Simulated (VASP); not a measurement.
An input for VASP 6.6.1 (BN):

INCAR

```
PREC = Accurate
ENCUT = 600
EDIFF = 1E-6
ISMEAR = -4
SIGMA = 0.05
LREAL = False
LASPH = True
NELM = 120
ALGO = Normal
ISIF = 2
LWAVE = False
LCHARG = False
GGA = PE
IVDW = 12
ISYM = 0
NBANDS = 16
GGA_COMPAT = False
```

Contents of KPOINTS:

```
Automatic mesh
0
Gamma
  12 12 4
  0.5 0.5 0.5
```

POSCAR

```
BN
1.0
    2.3563464098      0.0000000000      0.0000000000
   -1.1781732049      2.0406558510      0.0000000000
    0.0000000000      0.0000000000      7.5221150347
B N
2 2
Direct
    0.3333333333      0.6666666667      0.2500000000
    0.6666666667      0.3333333333      0.7500000000
    0.3333333333      0.6666666667      0.7500000000
    0.6666666667      0.3333333333      0.2500000000
```

Potentials or basis: VASP PAW PBE potentials, release 64 (B, N).

Run with:

```console
$ cat potpaw_PBE.64/B/POTCAR potpaw_PBE.64/N/POTCAR > POTCAR
$ mpirun -np 1 vasp_std > vasp.out
```

Q: What does the program do with it?

A: The run stopped without a result. It printed:

OUTCAR:

```text
PREC = Accurate
   ENCUT = 600
   EDIFF = 1E-6
   ISMEAR = -4
   LREAL = False
   LASPH = True
   NELM = 120
   ISIF = 2
   GGA = PE
   IVDW = 12
[... 73 lines left out ...]
|     E        R    R   R    R   O     O  R    R      ###     ###     ###     |
|     EEEEEEE  R     R  R     R  OOOOOOO  R     R     ###     ###     ###     |
|                                                                             |
|     IBZKPT: unable to construct a generating k-lattice suitable for use     |
|     with the tetrahedron method                                             |
|     ... use a different smearing method                                     |
|     ... and/or try setting KBLOWUP=.FALSE.                                  |
|     ... and/or try a Gamma-centered k-lattice                               |
|     ... and/or try a different shift                                        |
|                                                                             |
|       ---->  I REFUSE TO CONTINUE WITH THIS SICK JOB ... BYE!!! <----       |
|                                                                             |
 -----------------------------------------------------------------------------
```

On the terminal:

```text
POSCAR found type information on POSCAR B N
 POSCAR found :  2 types and       4 ions
[... 19 lines left out ...]

1
```

Timing: the PBE+D3(BJ) single point behind this (4 atoms in its input) lasted 0.6 s of wall time on one MPI rank of Intel Xeon 8481C. The host was shared with other jobs, which can slow a run.
